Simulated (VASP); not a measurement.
Runs of VASP 6.6.1 on KF. The structure is that of space group Fm-3m (No. 225), or close to it. The cells are those of the table. 

```csv
cell,gap on the mesh (eV),pressure (GPa)
"a = 3.793 Å, angles 60.7°, 2 atoms",6.01,0.5
"a = 3.752 Å, angles 61.4°, 2 atoms",6.09,1.0
"a = 3.876 Å, angles 57.9°, 2 atoms",6.00,0.5
"a = 3.754 Å, angles 62.1°, 2 atoms",5.99,0.5
"a = 3.773 Å, angles 61.4°, 2 atoms",6.00,0.5
"a = 3.833 Å, angles 59.3°, 2 atoms",(a),0.5
"a = 3.855 Å, angles 58.6°, 2 atoms",6.01,0.5
```

Alike in all rows: task single point; level PBE; potentials or basis VASP PAW PBE potentials, release 64 (K_sv, F); no spin polarisation; k mesh 8 × 8 × 8; cutoff (eV) 520; smearing gaussian 0.05 eV.

Q: Fill in the values left out.

A: (a) 6.02.

A k mesh can miss the band edges.

Run times: 7 timed runs behind this (PBE single point; inputs of 2 atoms) needed 24 to 35 s of wall time each (median 26 s), on one MPI rank of Intel Xeon Platinum 8259CL (Skylake/Cascade Lake). The hosts were shared with other jobs, which can slow a run.
